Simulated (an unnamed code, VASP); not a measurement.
## One calculation of Sb, two programs

```
CELL_PARAMETERS angstrom
3.16000 0.00000 0.00000
0.00000 3.16000 0.00000
0.00000 0.00000 3.16000
ATOMIC_POSITIONS crystal
Sb 0.00000 0.00000 0.00000
```

Alike in both runs: task single point; functional r2SCAN0; k mesh 5 × 5 × 5; occupations fermi-dirac, width 0.05 eV; no spin polarisation.

```csv
,VASP,unnamed code
version,VASP 6.6.1,unnamed code
potentials or method,"VASP PAW PBE potentials, release 64 (Sb)",unnamed-code PAW
plane-wave cutoff (eV),500,500
valence electrons in the cell,5,15
```

VASP gave:

- gap on the k mesh at the Fermi level (eV): none
- pressure (GPa): -5.9

Estimate the unnamed code's values.

gap on the k mesh at the Fermi level (eV): none; pressure (GPa): -4.9.

VASP's potentials were made for PBE, not for r2SCAN0. A gap of «none» marks a metal or a gap that the smearing closes. VASP's potentials hold 5 valence electrons a cell and the unnamed code's 15, so a difference there can come from the potentials and not from the codes.

The k mesh is coarse, so the values compare programs but aren't converged. Spin-orbit coupling is off throughout.

Time and hardware:

|  | VASP | unnamed code |
| --- | --- | --- |
| wall time | not given | 15 s |
| run on | 4 cores (one MPI rank each) | 2 threads |
| processor | Intel Xeon 6975P-C (Granite Rapids) | Arm Neoverse V1 |
| launch command | `mpirun -np 4 vasp_std > vasp.out` | `dft run input.yaml --threads 2 --pin off --max-ram 5632MiB --backend cpu --events-out ev --progress --plain --runs-dir out` |

Each run was timed once on a host shared with other jobs, which can slow it. A run may also have computed things that aren't shown. The unnamed code was a development build.
